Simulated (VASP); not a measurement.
# Si3IrRu (P4/mmm) in VASP: notebook

Runs on Si3IrRu. Level: PBE. Tasks: relaxation of cell and atoms, single point.

All numbers are computed with VASP 6.6.1; they aren't measurements. Logs are shortened: lines on timing, memory, paths and dates and some standing lists are left out, and cuts for length are marked.

**1. The cell of the first run**

The structure is tetragonal, space group P4/mmm (No. 123). The conventional cell has a = 3.383 Å, b = 3.383 Å, c = 7.292 Å, α = 90.00°, β = 90.00°, γ = 90.00°. Si (site symmetry 4mm) has 1 Si at 1.99 Å within 2.6 Å. Si (site symmetry 4/mmm) has 2 Si at 1.99 Å and 4 Ir at 2.39 Å within 2.6 Å. Within 3.8 Å of Ru (site symmetry 4/mmm) lie 8 Si at 2.91 Å and 4 Ru at 3.38 Å and 2 Ir at 3.65 Å. Ir (site symmetry 4/mmm) has 12 Si at 2.39 to 3.11 Å within 3.2 Å.

The cell was generated, and may not be a known phase.

**2. Relaxation of cell and atoms, PBE**

INCAR reads:

```
SYSTEM = Si3IrRu
PREC = Accurate
ENCUT = 500
EDIFF = 1E-7
ISMEAR = 0
SIGMA = 0.2
LREAL = .FALSE.
LASPH = .TRUE.
NELM = 120
ALGO = Normal
ISIF = 3
LWAVE = .FALSE.
LCHARG = .FALSE.
GGA = PE
IBRION = 2
NSW = 36
EDIFFG = -0.08
GGA_COMPAT = .FALSE.
NELMIN = 4
```

KPOINTS reads:

```
Automatic mesh
0
G
  5 5 3
  0 0 0
```

POSCAR reads:

```
Si3IrRu
1.0
    3.3833649700      0.0000000000      0.0000000000
    0.0000000000      3.3833649700      0.0000000000
    0.0000000000      0.0000000000      7.2916444300
Si Ru Ir
3 1 1
Direct
    0.0000000000      0.0000000000      0.2270658700
    0.0000000000      0.0000000000      0.7729341300
    0.0000000000      0.0000000000      0.5000000000
    0.5000000000      0.5000000000      0.0000000000
    0.5000000000      0.5000000000      0.5000000000
```

Potentials or basis: VASP PAW PBE potentials, release 64 (Si, Ru_pv, Ir).

Started as:

```bash
cat potpaw_PBE.64/Si/POTCAR potpaw_PBE.64/Ru_pv/POTCAR potpaw_PBE.64/Ir/POTCAR > POTCAR
mpirun -np 1 vasp_std > vasp.out
```

OUTCAR:

```text
SYSTEM = Si3IrRu
   PREC = Accurate
   ENCUT = 500
   EDIFF = 1E-7
   ISMEAR = 0
   LREAL = .FALSE.
   LASPH = .TRUE.
   NELM = 120
   ISIF = 3
   GGA = PE
   IBRION = 2
   NSW = 36
   EDIFFG = -0.08
   NELMIN = 4

 ion  position               nearest neighbor table
   1  0.000  0.000  0.227-   3 1.99   4 2.91   4 2.91   4 2.91   4 2.91   5 3.11   5 3.11   5 3.11
                             5 3.11
   2  0.000  0.000  0.773-   3 1.99   4 2.91   4 2.91   4 2.91   4 2.91   5 3.11   5 3.11   5 3.11
                             5 3.11
   3  0.000  0.000  0.500-   1 1.99   2 1.99   5 2.39   5 2.39   5 2.39   5 2.39
   4  0.500  0.500  0.000-   1 2.91   2 2.91   1 2.91   2 2.91   1 2.91   2 2.91   1 2.91   2 2.91

   5  0.500  0.500  0.500-   3 2.39   3 2.39   3 2.39   3 2.39   2 3.11   2 3.11   1 3.11   2 3.11
                             1 3.11   1 3.11   2 3.11   1 3.11

  LATTYP: Found a simple tetragonal cell.
 ALAT       =     3.3833649700
 C/A-ratio  =     2.1551456892

  Lattice vectors:

 A1 = (   3.3833649700,   0.0000000000,   0.0000000000)
 A2 = (   0.0000000000,   3.3833649700,   0.0000000000)
 A3 = (   0.0000000000,   0.0000000000,   7.2916444300)

Analysis of symmetry for initial positions (statically):
=====================================================================
 Subroutine PRICEL returns:
 Original cell was already a primitive cell.

 Routine SETGRP: Setting up the symmetry group for a
 simple tetragonal supercell.

 Subroutine GETGRP returns: Found 16 space group operations
 (whereof 16 operations were pure point group operations)
 out of a pool of 16 trial point group operations.

The static configuration has the point symmetry D_4h.

Analysis of symmetry for dynamics (positions and initial velocities):
=====================================================================
 Subroutine PRICEL returns:
 Original cell was already a primitive cell.

 Routine SETGRP: Setting up the symmetry group for a
 simple tetragonal supercell.

 Subroutine GETGRP returns: Found 16 space group operations
 (whereof 16 operations were pure point group operations)
 out of a pool of 16 trial point group operations.

The dynamic configuration has the point symmetry D_4h.

 Subroutine INISYM returns: Found 16 space group operations
 (whereof 16 operations are pure point group operations),
 and found     1 'primitive' translations

----------------------------------------------------------------------------------------

                                     Primitive cell

  volume of cell :      83.4686

  direct lattice vectors                    reciprocal lattice vectors
     3.383364970  0.000000000  0.000000000     0.295563739  0.000000000  0.000000000
     0.000000000  3.383364970  0.000000000     0.000000000  0.295563739  0.000000000
     0.000000000  0.000000000  7.291644430     0.000000000  0.000000000  0.137143275

  length of vectors
     3.383364970  3.383364970  7.291644430     0.295563739  0.295563739  0.137143275

  position of ions in fractional coordinates (direct lattice)
     0.000000000  0.000000000  0.227065870
     0.000000000  0.000000000  0.772934130
     0.000000000  0.000000000  0.500000000
     0.500000000  0.500000000  0.000000000
     0.500000000  0.500000000  0.500000000

  ion indices of the primitive-cell ions
   primitive index   ion index
                 1           1
                 2           2
                 3           3
                 4           4
                 5           5

----------------------------------------------------------------------------------------

 KPOINTS: Automatic mesh

Automatic generation of k-mesh.
 Grid dimensions read from file:
 generate k-points for:    5    5    3

 Generating k-lattice:

  Cartesian coordinates                     Fractional coordinates (reciprocal lattice)
     0.059112748  0.000000000  0.000000000     0.200000000  0.000000000  0.000000000
     0.000000000  0.059112748  0.000000000     0.000000000  0.200000000  0.000000000
     0.000000000  0.000000000  0.045714425     0.000000000  0.000000000  0.333333333

  Length of vectors
     0.059112748  0.059112748  0.045714425

  Shift w.r.t. Gamma in fractional coordinates (k-lattice)
     0.000000000  0.000000000  0.000000000

 Subroutine IBZKPT returns following result:
 ===========================================

 Found     12 irreducible k-points:

 Following reciprocal coordinates:
            Coordinates               Weight
  0.000000  0.000000  0.000000      1.000000
  0.200000  0.000000  0.000000      4.000000
  0.400000  0.000000  0.000000      4.000000
  0.200000  0.200000  0.000000      4.000000
  0.400000  0.200000  0.000000      8.000000
  0.400000  0.400000  0.000000      4.000000
  0.000000  0.000000  0.333333      2.000000
  0.200000  0.000000  0.333333      8.000000
  0.400000  0.000000  0.333333      8.000000
  0.200000  0.200000  0.333333      8.000000
  0.400000  0.200000  0.333333     16.000000
  0.400000  0.400000  0.333333      8.000000
   k-points           NKPTS =     12   k-points in BZ     NKDIM =     12   number of bands    NBANDS=     21
   number of dos      NEDOS =    301   number of ions     NIONS =      5
   total plane-waves  NPLWV =  42336
   dimension x,y,z NGX =    28 NGY =   28 NGZ =   54
   dimension x,y,z NGXF=    56 NGYF=   56 NGZF=  108
   ions per type =               3   1   1
   NGX,Y,Z   is equivalent  to a cutoff of  13.76, 13.76, 12.31 a.u.
   NGXF,Y,Z  is equivalent  to a cutoff of  27.52, 27.52, 24.62 a.u.
 SYSTEM =  Si3IrRu
   PREC   = accura    normal or accurate (medium, high low for compatibility)
   ISTART =      0    job   : 0-new  1-cont  2-samecut
   ICHARG =      2    charge: 1-file 2-atom 10-const
   ISPIN  =      1    spin polarized calculation?
   LNONCOLLINEAR =      F non collinear calculations
   LSORBIT =      F    spin-orbit coupling
   LASPH  =      T    aspherical Exc in radial PAW
   ENCUT  =  500.0 eV  36.75 Ry    6.06 a.u.   6.17  6.17 13.29*2*pi/ulx,y,z
   NELM   =    120;   NELMIN=  4; NELMDL= -5     # of ELM steps
   EDIFF  = 0.1E-06   stopping-criterion for ELM
   LREAL  =      F    real-space projection
   EDIFFG = -.8E-01   stopping-criterion for IOM
   NSW    =     36    number of steps for IOM
   IBRION =      2    ionic relax: 0-MD 1-quasi-New 2-CG
   NFREE  =      1    steps in history (QN), initial steepest desc. (CG)
   ISIF   =      3    stress and relaxation
   ISYM   =      2    0-nonsym 1-usesym 2-fastsym
   POTIM  = 0.5000    time-step for ionic-motion
   TEBEG  =    0.0;   TEEND  =   0.0 temperature during run
   PSTRESS=    0.0 pullay stress
   NELECT =      35.0000    total number of electrons
   NUPDOWN=      -1.0000    fix difference up-down
   EMIN   =  10.00;   EMAX   =-10.00  energy-range for DOS
   EFERMI =   0.00;   METHOD = LEGACY
   ISMEAR =     0;   SIGMA  =   0.20  broadening in eV -4-tet -1-fermi 0-gaus
   EFERMI_NEDOS =   21; number of points for ismear=-14 and -15
   IALGO  =     38    algorithm
   IMIX   =      4    mixing-type and parameters
     AMIX     =   0.40;   BMIX     =  1.00
     AMIX_MAG =   1.60;   BMIX_MAG =  1.00
  volume/ion in A,a.u.               =      16.69       112.65
  Fermi-wavevector in a.u.,A,eV,Ry     =   1.225340  2.315556 20.428563  1.501457
  Thomas-Fermi vector in A             =   2.360381
   LORBIT       =      0    0 simple, 1 ext, 2 COOP (PROOUT), +10 PAW based schemes
   GGA     = PE    functional components
   LHFCALC =     F    Hartree Fock is set to
   AEXX    =    0.0000 exact exchange contribution
   IVDW    =     0    specifies the selected vdW correction
   LEPSILON=     F    determine dielectric tensor
   LRPA    =     F    only Hartree local field effects (RPA)
 conjugate gradient relaxation of ions
 non-spin polarized calculation
 Gauss-broadening in eV      SIGMA  =   0.20
  energy-cutoff  :      500.00
  volume of cell :       83.47
 maximum number of plane-waves:      2131
 NGX is ok and might be reduce to    28

--------------------------------------- Ionic step        1  -------------------------------------------

 number of electron      35.0000007 magnetization

 Free energy of the ion-electron system (eV)
  ---------------------------------------------------
  ext. energy  EPLUGINS =         0.00000000
  ---------------------------------------------------
  free energy    TOTEN  =       -29.93607233 eV

  energy without entropy =      -29.84612134  energy(sigma->0) =      -29.89109684

------------------------ aborting loop because EDIFF is reached ----------------------------------------

  FORCE on cell =-STRESS in cart. coord.  units (eV):
  Direction    XX          YY          ZZ          XY          YZ          ZX
  --------------------------------------------------------------------------------------
  -------------------------------------------------------------------------------------
  Total       -6.6369356     -6.6369356     12.9756075      0.0000000     -0.0000000      0.0000000
  in kB     -127.3957688   -127.3957688    249.0663758      0.0000000     -0.0000000      0.0000000
  external PRESSURE =      -1.9083873 kB  Pullay stress =       0.0000000 kB
[... 297 lines left out ...]
  energy  without entropy=      -32.8990077658  energy(sigma->0) =      -32.93578718

--------------------------------------- Ionic step        9  -------------------------------------------

 number of electron      34.9999999 magnetization

 Free energy of the ion-electron system (eV)
  ---------------------------------------------------
  ext. energy  EPLUGINS =         0.00000000
  ---------------------------------------------------
  free energy    TOTEN  =       -32.97324671 eV

  energy without entropy =      -32.90014236  energy(sigma->0) =      -32.93669454

 E-fermi :   8.9928     XC(G=0): -11.6743

 val. band max:        8.9300431180   @ k =   0.4000   0.0000   0.3333
 cond. band min:       9.0277510098   @ k =   0.4000   0.2000   0.3333
 fundamental gap:      0.0977078919
 Fermi energy:         8.9928419063

 k-point     1 :       0.0000    0.0000    0.0000
  band No.  band energies     occupation
      1     -33.7237      2.00000
      2     -33.7237      2.00000
      3     -33.2891      2.00000
      4      -3.5609      2.00000
      5      -1.4314      2.00000
      6       0.1604      2.00000
[... 309 lines left out ...]
  FREE ENERGIE OF THE ION-ELECTRON SYSTEM (eV)
  ---------------------------------------------------
  free  energy   TOTEN  =       -32.9732467131 eV

  energy  without entropy=      -32.9001423583  energy(sigma->0) =      -32.93669454

 reached required accuracy - stopping structural energy minimisation
```

It took 3.4 min on 1 thread of Intel Xeon 8481C, shared host; peak memory 0.22 GiB.

Results:

```yaml
Free_energy: -32.9732 eV
Relaxed_volume: 15.69 Å³/atom
Relaxed_cell: a = 3.263 Å, b = 3.263 Å, c = 7.369 Å, α = 90.00°, β = 90.00°, γ = 90.00°
Space_group_after_relaxing_to_0.1_Å: P4/mmm (No. 123)
Energy_gained_by_relaxing: 607.4 meV/atom
Ionic_steps: 9
Pressure_after_relaxing: 0.1 GPa
Largest_force_after_relaxing: 0.057 eV/Å
Band_gap_on_the_k_mesh: zero (an odd number of electrons rules out a gap without spin polarisation)
```

Forces in eV/Å, atoms in the order of the input:
```
Si   0.000  0.000  0.057
Si   0.000  0.000 -0.057
Si   0.000  0.000  0.000
Ru   0.000  0.000  0.000
Ir   0.000  0.000  0.000
```

The path:
```
step  energy change (eV)  largest force (eV/Å)  pressure (GPa)  volume (Å³)
   1              0.0000                8.0012           -0.19        83.47
   2             -2.6877                0.4939            1.22        82.28
   3             -2.7367                1.0721           -3.31        82.68
   4             -2.9815                0.0584            1.97        78.76
   5             -2.9895                0.1742            3.28        77.98
   6             -3.0111                0.1400           -3.57        80.47
   7             -3.0296                0.1587           -0.96        79.45
   8             -3.0365                0.0917           -0.25        78.76
   9             -3.0372                0.0573            0.06        78.47
```

Final structure:
```cif
data_structure
_symmetry_space_group_name_H-M 'P 1'
_symmetry_Int_Tables_number 1
_cell_length_a 3.2633
_cell_length_b 3.2633
_cell_length_c 7.3687
_cell_angle_alpha 90.000
_cell_angle_beta 90.000
_cell_angle_gamma 90.000
_cell_volume 78.47
loop_
_atom_site_label
_atom_site_type_symbol
_atom_site_fract_x
_atom_site_fract_y
_atom_site_fract_z
_atom_site_occupancy
Si1 Si 0.00000 0.00000 0.17463 1
Si2 Si 0.00000 0.00000 0.82537 1
Si3 Si 0.00000 0.00000 0.50000 1
Ru1 Ru 0.50000 0.50000 0.00000 1
Ir1 Ir 0.50000 0.50000 0.50000 1
```

Caveat: the k points lie up to 0.39 Å⁻¹ apart in the final cell, too coarse for converged energies and pressures of a metal; spin-orbit coupling is left out, which moves the levels of the heavy elements; an odd number of electrons without spin polarisation forces a metal; a magnetic or distorted state may lie lower; the relaxation stopped at a loose force limit of 0.08 eV/Å, so its end isn't a converged minimum.

**3. Single point, PBE**

This run uses another cell than the first one, of 15.91 Å³/atom.

INCAR reads:

```
PREC = Accurate ; ENCUT = 500
EDIFF = 1E-6 ; ISMEAR = 0
SIGMA = 0.1 ; LREAL = False
LASPH = True ; NELM = 120
ALGO = Normal ; ISIF = 2
LWAVE = False ; LCHARG = True
GGA = PE ; LELF = True
LVHAR = True ; NBANDS = 26
GGA_COMPAT = False
```

KPOINTS reads:

```
Automatic mesh
0
Gamma
  10 10 4
```

POSCAR reads:

```
Si3IrRu
1.0
    3.2318200888      0.0000000000      0.0000000000
    0.0000000000      3.2318200888      0.0000000000
    0.0000000000      0.0000000000      7.6148361311
Si Ru Ir
3 1 1
Direct
    0.5000000000      0.5000000000      0.3226583426
    0.5000000000      0.5000000000      0.6773416574
    0.0000000000      0.0000000000      0.0000000000
    0.0000000000      0.0000000000      0.5000000000
    0.5000000000      0.5000000000      0.0000000000
```

Potentials or basis: VASP PAW PBE potentials, release 64 (Si, Ru_pv, Ir).

Started as:

```bash
cat potpaw_PBE.64/Si/POTCAR potpaw_PBE.64/Ru_pv/POTCAR potpaw_PBE.64/Ir/POTCAR > POTCAR
mpirun -np 1 vasp_std > vasp.out
```

It took 2.2 min on 1 thread of Intel Xeon 8481C, shared host; peak memory 0.27 GiB.

It converged, with:

```yaml
Free_energy: -34.7664 eV
Pressure: 0.2 GPa
Largest_force: 0.011 eV/Å
Band_gap_on_the_k_mesh: zero (an odd number of electrons rules out a gap without spin polarisation)
```

Forces in eV/Å, atoms in the order of the input:
```
Si   0.000  0.000  0.011
Si   0.000  0.000 -0.011
Si   0.000  0.000  0.000
Ru   0.000  0.000  0.000
Ir   0.000  0.000  0.000
```

Stress tensor (GPa, compression positive):
```
 0.36  0.00  0.00
 0.00  0.36  0.00
 0.00  0.00 -0.01
```

Levels at points of the mesh, in eV from the Fermi level:
```tsv
k point	band 15	band 16	band 17	band 18	band 19	band 20
(0.00, 0.00, 0.00)	-1.83	-1.77	-1.38	1.02	1.02	2.73
(0.50, 0.00, 0.00)	-1.62	-1.45	-1.37	-1.11	0.09	3.37
(0.50, 0.50, 0.00)	-2.11	-1.55	-1.02	-0.95	-0.24	-0.21
(0.00, 0.00, 0.50)	-2.04	-1.38	-1.14	1.54	1.54	2.26
(0.50, 0.00, 0.50)	-2.19	-1.90	-1.45	-1.09	0.13	2.27
(0.50, 0.50, 0.50)	-1.97	-1.93	-1.52	-0.95	-0.21	0.56
```

Caveat: spin-orbit coupling is left out, which moves the levels of the heavy elements; an odd number of electrons without spin polarisation forces a metal; a magnetic or distorted state may lie lower.

**4. Single point, PBE**

This run uses another cell than the first one, of 20.47 Å³/atom.

INCAR reads:

```
PREC = Accurate ; ENCUT = 500
EDIFF = 1E-6 ; ISMEAR = 0
SIGMA = 0.2 ; LREAL = F
LASPH = T ; NELM = 120
ALGO = Normal ; ISIF = 2
LWAVE = F ; LCHARG = F
GGA = PE ; NBANDS = 26
GGA_COMPAT = F
```

KPOINTS reads:

```
regular mesh
0
Gamma
  4 4 3
```

POSCAR reads:

```
Si3IrRu
1.0
    4.7825050218      0.0000000000      0.0000000000
    0.0000000000      4.7825050218      0.0000000000
    0.0000000000      0.0000000000      4.4752595128
Si Ru Ir
3 1 1
Direct
    0.0000000000      0.5000000000      0.5000000000
    0.5000000000      0.0000000000      0.5000000000
    0.5000000000      0.5000000000      0.5000000000
    0.5000000000      0.5000000000      0.0000000000
    0.0000000000      0.0000000000      0.5000000000
```

Started as:

```bash
cat potpaw_PBE.64/Si/POTCAR potpaw_PBE.64/Ru_pv/POTCAR potpaw_PBE.64/Ir/POTCAR > POTCAR
mpirun -np 1 vasp_std > vasp.out
```

Wall time 16 s (1 thread of Intel Xeon 8481C, shared host); peak memory 0.22 GiB.

The run converged. Its results:

```yaml
Free_energy: -29.1276 eV
Pressure: 0.4 GPa
Band_gap_on_the_k_mesh: zero (an odd number of electrons rules out a gap without spin polarisation)
```

Stress tensor (GPa, compression positive):
```
0.65 0.00 0.00
0.00 0.65 0.00
0.00 0.00 0.04
```

Levels at points of the mesh, in eV from the Fermi level:
```tsv
k point	band 16	band 17	band 18	band 19	band 20	band 21
(0.00, 0.00, 0.00)	-1.09	-0.25	0.41	0.93	1.01	1.01
(0.50, 0.00, 0.00)	-0.45	-0.02	0.15	0.19	0.33	1.99
(0.50, 0.50, 0.00)	-0.41	-0.25	0.09	2.16	2.87	2.87
```

Caveat: the k points lie up to 0.47 Å⁻¹ apart, too coarse for converged energies and pressures of a metal; spin-orbit coupling is left out, which moves the levels of the heavy elements; an odd number of electrons without spin polarisation forces a metal; a magnetic or distorted state may lie lower.

[end of part 1 of 2]

The gap in the log of VASP goes by the Fermi energy; the results here count the filled bands.